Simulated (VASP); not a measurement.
A run of VASP 6.6.1:

File INCAR:

```
SYSTEM = TiSi2
PREC = Accurate ; ENCUT = 520
EDIFF = 1E-6 ; ISMEAR = 0
SIGMA = 0.15 ; LREAL = .False.
LASPH = .True. ; NELM = 60
ALGO = Normal ; ISIF = 2
LWAVE = .False. ; LCHARG = .False.
GGA = PS ; NBANDS = 29
```

Contents of KPOINTS:

```
regular mesh
0
Gamma
  14 14 12
  0 0 0
```

POSCAR

```
TiSi2
1.0
    1.7880515899     -6.9707282306      0.0000000000
    1.7880515899      6.9707282306      0.0000000000
    0.0000000000      0.0000000000      3.6154462100
Ti Si
2 4
Direct
    0.8975108623      0.1024891377      0.7500000000
    0.1024891377      0.8975108623      0.2500000000
    0.5599809709      0.4400190291      0.7500000000
    0.4400190291      0.5599809709      0.2500000000
    0.2497198722      0.7502801278      0.7500000000
    0.7502801278      0.2497198722      0.2500000000
```

Potentials or basis: VASP PAW PBE potentials, release 64 (Ti_sv, Si).

The run is started by

```bash
$ cat potpaw_PBE.64/Ti_sv/POTCAR potpaw_PBE.64/Si/POTCAR > POTCAR
$ mpirun -np 1 vasp_std > vasp.out
```

Hardware: 1 thread of AMD EPYC 7R13 Processor (Zen 3), on a shared host.

Question: How long does it take, and how much memory?

Answer: Wall time 23 min on 1 thread of AMD EPYC 7R13 Processor (Zen 3) (shared host), peak memory 0.87 GiB. Counts: scf iterations 15, k points 399.
